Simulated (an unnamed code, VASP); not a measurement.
BAs: VASP beside the unnamed code

```
CELL_PARAMETERS angstrom
2.12755 0.00000 0.00000
0.00000 3.17406 0.00000
0.00000 0.00000 4.95098
ATOMIC_POSITIONS crystal
B 0.00000 0.50000 0.00000
As 0.50000 0.50000 0.50000
```

Alike in both runs: task relaxation of cell and atoms; functional PBEsol; k mesh 12 × 8 × 6; occupations fermi-dirac, width 0.05 eV; no spin polarisation.

|  | VASP | unnamed code |
| --- | --- | --- |
| version | VASP 6.6.1 | unnamed code |
| potentials or method | VASP PAW PBE potentials, release 64 (B, As) | unnamed-code PAW |
| plane-wave cutoff (eV) | 600 | 420 |
| valence electrons in the cell | 8 | 18 |

```tsv
	VASP	unnamed code	unnamed code less VASP
gap on the k mesh at the Fermi level, each at its own relaxed structure (eV)	none	none	-
relaxed volume (Å³/atom)	12.60	12.56	-0.050
relaxed cell length with the largest relative difference (Å)	3.140	3.135	-0.0058
```

VASP's potentials were made for PBE, not for PBEsol. A gap of «none» marks a metal or a gap that the smearing closes. VASP's potentials hold 8 valence electrons a cell and the unnamed code's 18, so a difference there can come from the potentials and not from the codes.

Noted on VASP's run: the volume moved by over 15 %. Noted on the unnamed code's run: the volume moved by over 15 %; the plane-wave basis is chosen anew once the cell has moved, so the energies of steps on either side of that aren't comparable.

Run times:

- unnamed code: 36 s of wall time on 2 threads of an Arm Neoverse V2, started by `dft run input.yaml --threads 2 --pin off --max-ram 5632MiB --backend cpu --events-out ev --progress --plain --runs-dir out`.

Each time is that of a single run on a shared host, so it is rough. The unnamed code's time covers its whole relaxation, of 24 steps. The unnamed code was a development build. These times show the scale of the cost.
